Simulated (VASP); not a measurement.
# AlN (P6_3mc) in VASP: further runs

AlN is run at these levels: r2SCAN; tasks: single point, relaxation of cell and atoms.

Program: VASP 6.6.1. These are calculated values, not measurements. Logs are shortened: lines on timing, memory, paths and dates and some standing lists are left out, and cuts for length are marked.

## (1) The cell of the first run

The structure is hexagonal, space group P6_3mc (No. 186). The conventional cell has a = 3.107 Å, b = 3.107 Å, c = 4.978 Å, α = 90.00°, β = 90.00°, γ = 120.00°. Al (site symmetry 3m) has 4 N at 1.89 to 1.90 Å within 2.5 Å. Within 2.5 Å of N (site symmetry 3m) lie 4 Al at 1.89 to 1.90 Å.

## (2) Single point, r2SCAN

POSCAR reads:

```
AlN
1.0
    3.1066201343      0.0000000000      0.0000000000
   -1.5533100672      2.6904119562      0.0000000000
    0.0000000000      0.0000000000      4.9784646359
Al N
2 2
Direct
    0.3333333333      0.6666666667     -0.0008016707
    0.6666666667      0.3333333333      0.4991983293
    0.3333333333      0.6666666667      0.3808016707
    0.6666666667      0.3333333333      0.8808016707
```

INCAR.step1 reads:

```
  ALGO = Normal
  EDIFF = 1E-5
  ENCUT = 660
  GGA = PE
  GGA_COMPAT = F
  ISMEAR = 0
  LASPH = T
  LCHARG = F
  LREAL = F
  LWAVE = T
  NBANDS = 16
  NELM = 120
  PREC = Accurate
  SIGMA = 0.01
```

INCAR.step2 reads:

```
  ALGO = Normal
  EDIFF = 1E-6
  ENCUT = 660
  GGA_COMPAT = F
  ISIF = 2
  ISMEAR = 0
  ISTART = 1
  LASPH = T
  LCHARG = F
  LMIXTAU = T
  LREAL = F
  LWAVE = F
  METAGGA = R2SCAN
  NBANDS = 16
  NELM = 120
  PREC = Accurate
  SIGMA = 0.01
```

KPOINTS reads:

```
k-points
0
Gamma
  6 6 3
```

Potentials or basis: VASP PAW PBE potentials, release 64 (Al, N).

Run with:

```sh
$ cat potpaw_PBE.64/Al/POTCAR potpaw_PBE.64/N/POTCAR > POTCAR
$ cp INCAR.step1 INCAR
$ mpirun -np 1 vasp_std > vasp.out
$ cp INCAR.step2 INCAR
$ mpirun -np 1 vasp_std > vasp.out
```

OUTCAR:

```text
EDIFF = 1E-6
   ENCUT = 660
   ISIF = 2
   ISMEAR = 0
   ISTART = 1
   LASPH = T
   LREAL = F
   METAGGA = R2SCAN
   NELM = 120
   PREC = Accurate

 ion  position               nearest neighbor table
   1  0.333  0.667  0.999-   4 1.89   4 1.89   4 1.89   3 1.90   2 3.07   2 3.07   2 3.07   2 3.07
                             2 3.07   2 3.07
   2  0.667  0.333  0.499-   3 1.89   3 1.89   3 1.89   4 1.90   1 3.07   1 3.07   1 3.07   1 3.07
                             1 3.07   1 3.07
   3  0.333  0.667  0.381-   2 1.89   2 1.89   2 1.89   1 1.90
   4  0.667  0.333  0.881-   1 1.89   1 1.89   1 1.89   2 1.90

  LATTYP: Found a hexagonal cell.
 ALAT       =     3.1066201343
 C/A-ratio  =     1.6025340791

  Lattice vectors:

 A1 = (   3.1066201343,   0.0000000000,   0.0000000000)
 A2 = (  -1.5533100672,   2.6904119562,   0.0000000000)
 A3 = (   0.0000000000,   0.0000000000,   4.9784646359)

Analysis of symmetry for initial positions (statically):
=====================================================================
 Subroutine PRICEL returns:
 Original cell was already a primitive cell.

 Routine SETGRP: Setting up the symmetry group for a
 hexagonal supercell.

 Subroutine GETGRP returns: Found 12 space group operations
 (whereof  6 operations were pure point group operations)
 out of a pool of 24 trial point group operations.

The static configuration has the point symmetry C_3v.
 The point group associated with its full space group is C_6v.

Analysis of symmetry for dynamics (positions and initial velocities):
=====================================================================
 Subroutine PRICEL returns:
 Original cell was already a primitive cell.

 Routine SETGRP: Setting up the symmetry group for a
 hexagonal supercell.

 Subroutine GETGRP returns: Found 12 space group operations
 (whereof  6 operations were pure point group operations)
 out of a pool of 24 trial point group operations.

The dynamic configuration has the point symmetry C_3v.
 The point group associated with its full space group is C_6v.

 Subroutine INISYM returns: Found 12 space group operations
 (whereof  6 operations are pure point group operations),
 and found     1 'primitive' translations

----------------------------------------------------------------------------------------

                                     Primitive cell

  volume of cell :      41.6104

  direct lattice vectors                    reciprocal lattice vectors
     3.106620134  0.000000000  0.000000000     0.321893233  0.185845145  0.000000000
    -1.553310067  2.690411956  0.000000000     0.000000000  0.371690290  0.000000000
     0.000000000  0.000000000  4.978464636     0.000000000  0.000000000  0.200865141

  length of vectors
     3.106620134  3.106620134  4.978464636     0.371690290  0.371690290  0.200865141

  position of ions in fractional coordinates (direct lattice)
     0.333333333  0.666666667  0.999198329
     0.666666667  0.333333333  0.499198329
     0.333333333  0.666666667  0.380801671
     0.666666667  0.333333333  0.880801671

  ion indices of the primitive-cell ions
   primitive index   ion index
                 1           1
                 2           2
                 3           3
                 4           4

----------------------------------------------------------------------------------------

 KPOINTS: k-points

Automatic generation of k-mesh.
 Grid dimensions read from file:
 generate k-points for:    6    6    3

 Generating k-lattice:

  Cartesian coordinates                     Fractional coordinates (reciprocal lattice)
     0.053648872  0.030974191  0.000000000     0.166666667  0.000000000  0.000000000
     0.000000000  0.061948382  0.000000000     0.000000000  0.166666667  0.000000000
     0.000000000  0.000000000  0.066955047     0.000000000  0.000000000  0.333333333

  Length of vectors
     0.061948382  0.061948382  0.066955047

  Shift w.r.t. Gamma in fractional coordinates (k-lattice)
     0.000000000  0.000000000  0.000000000

 Subroutine IBZKPT returns following result:
 ===========================================

 Found     14 irreducible k-points:

 Following reciprocal coordinates:
            Coordinates               Weight
  0.000000  0.000000  0.000000      1.000000
  0.166667  0.000000  0.000000      6.000000
  0.333333  0.000000  0.000000      6.000000
  0.500000  0.000000  0.000000      3.000000
  0.166667  0.166667  0.000000      6.000000
  0.333333  0.166667  0.000000     12.000000
  0.333333  0.333333  0.000000      2.000000
  0.000000  0.000000  0.333333      2.000000
  0.166667  0.000000  0.333333     12.000000
  0.333333  0.000000  0.333333     12.000000
  0.500000  0.000000  0.333333      6.000000
  0.166667  0.166667  0.333333     12.000000
  0.333333  0.166667  0.333333     24.000000
  0.333333  0.333333  0.333333      4.000000
   k-points           NKPTS =     14   k-points in BZ     NKDIM =     14   number of bands    NBANDS=     16
   number of dos      NEDOS =    301   number of ions     NIONS =      4
   total plane-waves  NPLWV =  32928
   dimension x,y,z NGX =    28 NGY =   28 NGZ =   42
   dimension x,y,z NGXF=    56 NGYF=   56 NGZF=   84
   ions per type =               2   2
   NGX,Y,Z   is equivalent  to a cutoff of  14.98, 14.98, 14.03 a.u.
   NGXF,Y,Z  is equivalent  to a cutoff of  29.97, 29.97, 28.05 a.u.
 SYSTEM =  unknown system
   PREC   = accura    normal or accurate (medium, high low for compatibility)
   ISTART =      1    job   : 0-new  1-cont  2-samecut
   ICHARG =      0    charge: 1-file 2-atom 10-const
   ISPIN  =      1    spin polarized calculation?
   LNONCOLLINEAR =      F non collinear calculations
   LSORBIT =      F    spin-orbit coupling
   LASPH  =      T    aspherical Exc in radial PAW
   ENCUT  =  660.0 eV  48.51 Ry    6.96 a.u.   6.51  6.51 10.43*2*pi/ulx,y,z
   NELM   =    120;   NELMIN=  2; NELMDL=  0     # of ELM steps
   EDIFF  = 0.1E-05   stopping-criterion for ELM
   LREAL  =      F    real-space projection
   EDIFFG = 0.1E-04   stopping-criterion for IOM
   NSW    =      0    number of steps for IOM
   IBRION =     -1    ionic relax: 0-MD 1-quasi-New 2-CG
   NFREE  =      0    steps in history (QN), initial steepest desc. (CG)
   ISIF   =      2    stress and relaxation
   ISYM   =      2    0-nonsym 1-usesym 2-fastsym
   POTIM  = 0.5000    time-step for ionic-motion
   TEBEG  =    0.0;   TEEND  =   0.0 temperature during run
   PSTRESS=    0.0 pullay stress
   NELECT =      16.0000    total number of electrons
   NUPDOWN=      -1.0000    fix difference up-down
   EMIN   =  10.00;   EMAX   =-10.00  energy-range for DOS
   EFERMI =   0.00;   METHOD = LEGACY
   ISMEAR =     0;   SIGMA  =   0.01  broadening in eV -4-tet -1-fermi 0-gaus
   EFERMI_NEDOS =   21; number of points for ismear=-14 and -15
   IALGO  =     38    algorithm
   IMIX   =      4    mixing-type and parameters
     AMIX     =   0.40;   BMIX     =  1.00
     AMIX_MAG =   1.60;   BMIX_MAG =  1.00
  volume/ion in A,a.u.               =      10.40        70.20
  Fermi-wavevector in a.u.,A,eV,Ry     =   1.190458  2.249639 19.282040  1.417190
  Thomas-Fermi vector in A             =   2.326542
   LORBIT       =      0    0 simple, 1 ext, 2 COOP (PROOUT), +10 PAW based schemes
   METAGGA = R2SCAN    functional components
   LHFCALC =     F    Hartree Fock is set to
   AEXX    =    0.0000 exact exchange contribution
   IVDW    =     0    specifies the selected vdW correction
   LEPSILON=     F    determine dielectric tensor
   LRPA    =     F    only Hartree local field effects (RPA)
 non-spin polarized calculation
 Gauss-broadening in eV      SIGMA  =   0.01
  energy-cutoff  :      660.00
  volume of cell :       41.61
 maximum number of plane-waves:      1641
 NGX is ok and might be reduce to    28

 number of electron      16.0000001 magnetization

 Free energy of the ion-electron system (eV)
  ---------------------------------------------------
  ext. energy  EPLUGINS =         0.00000000
  ---------------------------------------------------
  free energy    TOTEN  =       -38.45195124 eV

  energy without entropy =      -38.45195124  energy(sigma->0) =      -38.45195124

 E-fermi :   5.9967     XC(G=0): -11.4167

 val. band max:        5.9203117930   @ k =   0.0000   0.0000   0.0000
 cond. band min:      10.8400395739   @ k =   0.0000   0.0000   0.0000
 fundamental gap:      4.9197277809
 Fermi energy:         5.9967235813

 k-point     1 :       0.0000    0.0000    0.0000
  band No.  band energies     occupation
      1     -10.0616      2.00000
      2      -7.9394      2.00000
      3      -0.1502      2.00000
      4       5.0356      2.00000
      5       5.0356      2.00000
      6       5.6961      2.00000
[... 8 lines left out ...]
     15      20.0430      0.00000
     16      20.0430      0.00000

 k-point     2 :       0.1667    0.0000    0.0000
  band No.  band energies     occupation
      1      -9.7128      2.00000
      2      -7.7530      2.00000
      3       0.2751      2.00000
      4       3.6170      2.00000
      5       4.4135      2.00000
      6       4.6363      2.00000
[... 8 lines left out ...]
     15      19.3001      0.00000
     16      19.5754      0.00000

 k-point     3 :       0.3333    0.0000    0.0000
  band No.  band energies     occupation
      1      -8.8206      2.00000
      2      -7.4248      2.00000
      3       1.3730      2.00000
      4       1.4386      2.00000
      5       2.5522      2.00000
      6       4.0340      2.00000
[... 8 lines left out ...]
     15      19.0608      0.00000
     16      21.4271      0.00000
[... 172 lines left out ...]
 k-point    13 :       0.3333    0.1667    0.3333
  band No.  band energies     occupation
      1      -7.9716      2.00000
      2      -7.5613      2.00000
      3       0.6093      2.00000
      4       1.0701      2.00000
      5       2.8889      2.00000
      6       3.7002      2.00000
[... 8 lines left out ...]
     15      19.8375      0.00000
     16      21.3695      0.00000

 k-point    14 :       0.3333    0.3333    0.3333
  band No.  band energies     occupation
      1      -7.5573      2.00000
      2      -7.5573      2.00000
      3       1.2346      2.00000
      4       1.2346      2.00000
      5       1.4814      2.00000
      6       2.6155      2.00000
[... 8 lines left out ...]
     15      20.0728      0.00000
     16      22.1694      0.00000

------------------------ aborting loop because EDIFF is reached ----------------------------------------

  FORCE on cell =-STRESS in cart. coord.  units (eV):
  Direction    XX          YY          ZZ          XY          YZ          ZX
  --------------------------------------------------------------------------------------
  -------------------------------------------------------------------------------------
  Total       -0.0883378     -0.0883378     -0.0906136      0.0000000      0.0000000      0.0000000
  in kB       -3.4013768     -3.4013768     -3.4890062      0.0000000      0.0000000      0.0000000
  external PRESSURE =      -3.4305866 kB  Pullay stress =       0.0000000 kB

 VOLUME and BASIS-vectors are now :
 -----------------------------------------------------------------------------
  energy-cutoff  :      660.00
  volume of cell :       41.61
      direct lattice vectors                 reciprocal lattice vectors
     3.106620134  0.000000000  0.000000000     0.321893233  0.185845145  0.000000000
    -1.553310067  2.690411956  0.000000000     0.000000000  0.371690290  0.000000000
     0.000000000  0.000000000  4.978464636     0.000000000  0.000000000  0.200865141

 POSITION                                       TOTAL-FORCE (eV/Angst)
 -----------------------------------------------------------------------------------
     -0.00000      1.79361      4.97447         0.000000     -0.000000      0.001984
      1.55331      0.89680      2.48524         0.000000     -0.000000      0.001984
     -0.00000      1.79361      1.89581        -0.000000      0.000000     -0.001984
      1.55331      0.89680      4.38504         0.000000     -0.000000     -0.001984
 -----------------------------------------------------------------------------------
    total drift:                               -0.000000      0.000000      0.013567

  FREE ENERGIE OF THE ION-ELECTRON SYSTEM (eV)
  ---------------------------------------------------
  free  energy   TOTEN  =       -38.4519512370 eV

  energy  without entropy=      -38.4519512370  energy(sigma->0) =      -38.45195124
```

It took 73 s on 1 thread of Intel Xeon (Emerald Rapids), shared host; peak memory 0.18 GiB.

What came out:

- Free energy: -38.4520 eV
- Pressure: -0.3 GPa
- Band gap on the k mesh: 4.92 eV

Caveat: the k points lie up to 0.42 Å⁻¹ apart; the PAW data sets were made with another functional, which shifts forces and pressure a little.

## (3) Relaxation of cell and atoms, r2SCAN

This run uses another cell than the first one, of 10.45 Å³/atom.

POSCAR reads:

```
AlN
1.0
    3.1130000000      0.0000000000      0.0000000000
   -1.5565000000      2.6959370800      0.0000000000
    0.0000000000      0.0000000000      4.9810000000
Al N
2 2
Direct
    0.3333333333      0.6666666667      0.0000000000
    0.6666666667      0.3333333333      0.5000000000
    0.3333333333      0.6666666667      0.3800000000
    0.6666666667      0.3333333333      0.8800000000
```

INCAR.step1 reads:

```
SYSTEM = AlN
  PREC = Accurate
  ENCUT = 660
  ISMEAR = 0
  SIGMA = 0.01
  LREAL = .FALSE.
  LASPH = .TRUE.
  NELM = 120
  GGA = PE
  ALGO = Normal
  EDIFF = 1E-5
  LWAVE = .TRUE.
  LCHARG = .FALSE.
  GGA_COMPAT = .FALSE.
  IBRION = 2
  ISIF = 3
  EDIFFG = -0.005
  NELMIN = 4
  NSW = 100
```

INCAR.step2 reads:

```
SYSTEM = AlN
  PREC = Accurate
  ENCUT = 660
  EDIFF = 1E-7
  ISMEAR = 0
  SIGMA = 0.01
  LREAL = .FALSE.
  LASPH = .TRUE.
  NELM = 120
  ALGO = Normal
  ISIF = 3
  LWAVE = .FALSE.
  LCHARG = .FALSE.
  METAGGA = R2SCAN
  LMIXTAU = .TRUE.
  IBRION = 2
  NSW = 60
  EDIFFG = -0.02
  ISTART = 1
  GGA_COMPAT = .FALSE.
  NELMIN = 4
```

KPOINTS reads:

```
Automatic mesh
0
G
  6 6 3
  0 0 0
```

Potentials or basis: VASP PAW PBE potentials, release 64 (Al, N).

Run with:

```sh
$ cat potpaw_PBE.64/Al/POTCAR potpaw_PBE.64/N/POTCAR > POTCAR
$ cp INCAR.step1 INCAR
$ mpirun -np 1 vasp_std > vasp.out
$ cp INCAR.step2 INCAR
$ mpirun -np 1 vasp_std > vasp.out
```

Wall time 2.7 min (1 thread of Intel Xeon 8481C, shared host); peak memory 0.18 GiB.

Results (log left out):

```yaml
Free_energy: -38.4521 eV
Relaxed_volume: 10.39 Å³/atom
Relaxed_cell: a = 3.104 Å, b = 3.104 Å, c = 4.980 Å, α = 90.00°, β = 90.00°, γ = 120.00°
Space_group_after_relaxing_to_0.1_Å: P6_3mc (No. 186)
Energy_gained_by_relaxing: 0.5 meV/atom
Ionic_steps: 3
Pressure_after_relaxing: 0.0 GPa
Largest_force_after_relaxing: 0.014 eV/Å
Band_gap_on_the_k_mesh: 4.94 eV
```

Forces on the atoms (eV/Å):
```
Al   0.000  0.000 -0.014
Al   0.000  0.000 -0.014
N    0.000  0.000  0.014
N    0.000  0.000  0.014
```

Stress tensor (GPa, compression positive):
```
 0.05  0.00  0.00
 0.00  0.05  0.00
 0.00  0.00 -0.20
```

Step by step:
```tsv
step	energy change (eV)	largest force (eV/Å)	pressure (GPa)	volume (Å³)
1	0.0000	0.1211	-1.28	41.80
2	0.0001	0.0975	1.32	41.30
3	-0.0021	0.0138	-0.04	41.55
```

Final structure:
```
Al N
1.0
     3.10395    0.00000    0.00000
    -1.55197    2.68810    0.00000
     0.00000    0.00000    4.98032
Al N
2 2
Direct
  0.33333 0.66667 0.99942
  0.66667 0.33333 0.49942
  0.33333 0.66667 0.38058
  0.66667 0.33333 0.88058
```

Levels at points of the mesh, in eV from the valence-band top:
```tsv
k point	band 6	band 7	band 8	band 9	band 10	band 11
(0.00, 0.00, 0.00)	-0.21	-0.21	0.00	4.94	7.57	11.63
(0.50, 0.00, 0.00)	-2.12	-1.76	-0.70	6.45	6.58	9.08
```

Caveat: the k points lie up to 0.42 Å⁻¹ apart in the final cell; the PAW data sets were made with another functional, which shifts forces and pressure a little.
